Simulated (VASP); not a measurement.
Wanted: the native input for a VASP 6.6.1 run.

- Task: single point
- Functional: PBE
- Potentials or basis: VASP PAW PBE potentials, release 64 (In_d, Te, S)
- Cutoff: 520 eV
- k mesh: 10 × 10 × 4
- Occupations: gaussian, width 0.1 eV
- Spin: no spin polarisation
- Dipole correction: no
- Further INCAR settings: ALGO = Fast; EDIFF = 1e-06; NBANDS = 41

The structure of In4TeS lies in POSCAR:

```
In4TeS
1.0
    3.7593847871      0.0000000000      0.0000000000
    0.0000000000      3.7593847871      0.0000000000
    0.0000000000      0.0000000000     11.8925317568
In Te S
4 1 1
Direct
    0.5000000000      0.5000000000      0.1602895119
    0.0000000000      0.0000000000      0.6338767559
    0.0000000000      0.0000000000      0.3661232441
    0.5000000000      0.5000000000      0.8397104881
    0.0000000000      0.0000000000      0.0000000000
    0.5000000000      0.5000000000      0.5000000000
```

The cell was generated, and may not be a known phase.

One way to write it, as run:

INCAR

```
SYSTEM = In4TeS
ALGO     = Fast           ! electronic algorithm
EDIFF    = 1E-6           ! SCF threshold, eV
ENCUT    = 520            ! plane-wave cutoff, eV
GGA      = PE             ! functional
ISIF     = 2              ! what is computed and relaxed
ISMEAR   = 0              ! smearing method
LASPH    = .True.         ! aspherical terms in the spheres
LCHARG   = .False.        ! write CHGCAR
LREAL    = .False.        ! projectors in reciprocal space
LWAVE    = .False.        ! write WAVECAR
NBANDS   = 41             ! bands
NELM     = 80             ! most SCF steps
PREC     = Accurate       ! precision mode
SIGMA    = 0.1            ! smearing width, eV
```

KPOINTS

```
k-points
0
Gamma
  10 10 4
  0 0 0
```

Potentials or basis: VASP PAW PBE potentials, release 64 (In_d, Te, S).

Command:

```console
$ cat potpaw_PBE.64/In_d/POTCAR potpaw_PBE.64/Te/POTCAR potpaw_PBE.64/S/POTCAR > POTCAR
$ mpirun -np 1 vasp_std > vasp.out
```

Results of the run:

```yaml
Pressure: -0.1 GPa
Largest_force: 0.005 eV/Å
Band_gap_on_the_k_mesh: zero (bands 32 and 33 overlap by 1.50 eV)
```

Caveat: spin-orbit coupling is left out, which moves the levels of the heavy elements.

Wall time 12 min on 1 thread of Oxide Virtual Turin-like Processor, with other jobs on the host, peak memory 0.47 GiB.
